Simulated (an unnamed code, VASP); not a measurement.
## One calculation of CdH2O2, two programs

File POSCAR:

```
CdH2O2
1.0
    3.5019706991      0.0000000000      0.0000000000
   -1.7509853495      3.0327955887      0.0000000000
    0.0000000000      0.0000000000      4.5691751517
Cd H O
1 2 2
Direct
    0.0000000000      0.0000000000      0.0000000000
    0.6666666667      0.3333333333      0.5468707629
    0.3333333333      0.6666666667      0.4531292371
    0.6666666667      0.3333333333      0.7582065004
    0.3333333333      0.6666666667      0.2417934996
```

Contents of INCAR.step1:

```
ALGO     = Normal         # electronic algorithm
EDIFF    = 1E-5           # SCF threshold, eV
ENCUT    = 520            # plane-wave cutoff, eV
GGA      = PE             # functional
ISIF     = 2              # what is computed and relaxed
ISMEAR   = 0              # smearing method
KPAR     = 4            
LASPH    = True           # aspherical terms in the spheres
LCHARG   = False          # write CHGCAR
LREAL    = False          # projectors in reciprocal space
LWAVE    = True           # write WAVECAR
NBANDS   = 21             # bands
NELM     = 60             # most SCF steps
PREC     = Accurate       # precision mode
SIGMA    = 0.01           # smearing width, eV
```

Contents of INCAR.step2:

```
ALGO     = Normal         # electronic algorithm
EDIFF    = 1E-7           # SCF threshold, eV
ENCUT    = 520            # plane-wave cutoff, eV
GGA      = PE             # functional
HFSCREEN = 0.2079         # screening, 1/A
ISIF     = 2              # what is computed and relaxed
ISMEAR   = 0              # smearing method
ISTART   = 1            
KPAR     = 4            
LASPH    = True           # aspherical terms in the spheres
LCHARG   = False          # write CHGCAR
LHFCALC  = True           # exact exchange
LREAL    = False          # projectors in reciprocal space
LWAVE    = False          # write WAVECAR
NBANDS   = 21             # bands
NELM     = 60             # most SCF steps
PREC     = Accurate       # precision mode
PRECFOCK = Fast         
SIGMA    = 0.01           # smearing width, eV
```

Contents of KPOINTS:

```
k-points
0
Gamma
  6 6 4
```

Input for the unnamed code:

```yaml
crystal:
  lattice:
    - [3.5019706991, 0.0, 0.0]
    - [-1.7509853495, 3.0327955887, 0.0]
    - [0.0, 0.0, 4.5691751517]
  atoms:
    - { symbol: Cd, position: [0.0, 0.0, 0.0] }
    - { symbol: H, position: [0.6666666667, 0.3333333333, 0.5468707629] }
    - { symbol: H, position: [0.3333333333, 0.6666666667, 0.4531292371] }
    - { symbol: O, position: [0.6666666667, 0.3333333333, 0.7582065004] }
    - { symbol: O, position: [0.3333333333, 0.6666666667, 0.2417934996] }
kpoints:
  mp_grid: { grid: [6, 6, 4] }
hamiltonian:
  xc: hse06
scf:
  occupations: { method: fixed }
  n_extra_bands: 5
output:
  forces: true
  stress: true
  eigenvalues: true
basis:
  xc_grid: 3
```

Alike in both runs: task single point; functional HSE06; k mesh 6 × 6 × 4; no spin polarisation.

```csv
,VASP,unnamed code
version,VASP 6.6.1,unnamed code
potentials or method,"VASP PAW PBE potentials, release 64 (Cd, H, O)",plane waves
plane-wave cutoff (eV),520,420
occupations,"gaussian, width 0.01 eV",fixed
valence electrons in the cell,26,34
```

The unnamed code gave:

* gap on the k mesh at the Fermi level (eV): 3.43
* pressure (GPa): 1.5
* traceless stress, the component that is largest in VASP (GPa): -0.89
* rms of the force components (eV/Å): 0.130

**Question.** Which values does VASP return?

**Answer.** gap on the k mesh at the Fermi level (eV): 3.41; pressure (GPa): 2.5; traceless stress, the component that is largest in VASP (GPa): -0.42; rms of the force components (eV/Å): 0.069.

Atom by atom the forces differ by 0.064 eV/Å (rms over components). VASP's potentials hold 26 valence electrons a cell and the unnamed code's 34, so a difference there can come from the potentials and not from the codes. The unnamed code's warnings: stress exchange threshold loose, stress scf threshold loose.

Time and hardware:

|  | unnamed code | VASP |
| --- | --- | --- |
| wall time | 37 s | not given |
| run on | 4 threads | 4 cores (one MPI rank each) |
| processor | Intel Xeon at 2.5 GHz (Skylake/Cascade Lake) | AMD EPYC 7R43 (Zen 3) |
| launch command | `dft run input.yaml --threads 4 --pin off --max-ram 4608MiB --backend cpu --events-out ev --progress --plain --runs-dir out` | `mpirun -np 4 vasp_std > vasp.out` |

Each run was timed once on a shared host, so it is rough. A time includes anything else that the run computed. The unnamed code was a development build. These times show the scale of the cost.
